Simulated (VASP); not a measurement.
Runs of VASP 6.6.1 on O. The structure is that of space group Fd-3m (No. 227), or close to it. The cells are those of the table. 

```tsv
level	potentials or basis	cell	smearing	gap on the mesh (eV)	pressure (GPa)
PBE	VASP PAW PBE potentials, release 64 (O)	a = 3.070 Å, angles 60.0°, 2 atoms	gaussian 0.1 eV	none	5.4
PBE	VASP PAW PBE potentials, release 64 (O)	a = 3.271 Å, angles 60.0°, 2 atoms	gaussian 0.1 eV	none	-12.8
PBE	VASP PAW PBE potentials, release 64 (O)	a = 3.070 Å, angles 60.0°, 2 atoms	fermi-dirac 0.018 eV	none	(b)
LDA	VASP PAW LDA potentials, release 64 (O)	a = 3.070 Å, angles 60.0°, 2 atoms	gaussian 0.1 eV	none	-5.0
revPBE+D4	VASP PAW PBE potentials, release 64 (O)	a = 3.070 Å, angles 60.0°, 2 atoms	gaussian 0.1 eV	none	(a)
```

Alike in all rows: task single point; no spin polarisation; k mesh 10 × 10 × 10; cutoff (eV) 600.

Task: Fill in the values left out.

Result: (a) 5.9; (b) 5.5.

Caveats: the cell stands under pressure (at least some runs); the cell stands under tension (at least some runs); the PAW data sets were made with another functional, which shifts forces and pressure a little (at least some runs).

A gap of «none» marks levels without a gap at the run's occupations.

Wall time of the runs with 2 atoms in the input: PBE single point (3 runs), 8.5 to 16 s each; LDA single point, 17 s; revPBE+D4 single point, 23 s. They ran on one MPI rank of Intel Xeon Platinum 8259CL (Skylake/Cascade Lake) or Intel Xeon Platinum 8488C (Sapphire Rapids). The times give a sense of scale, and aren't a controlled comparison. The hosts were shared with other jobs.
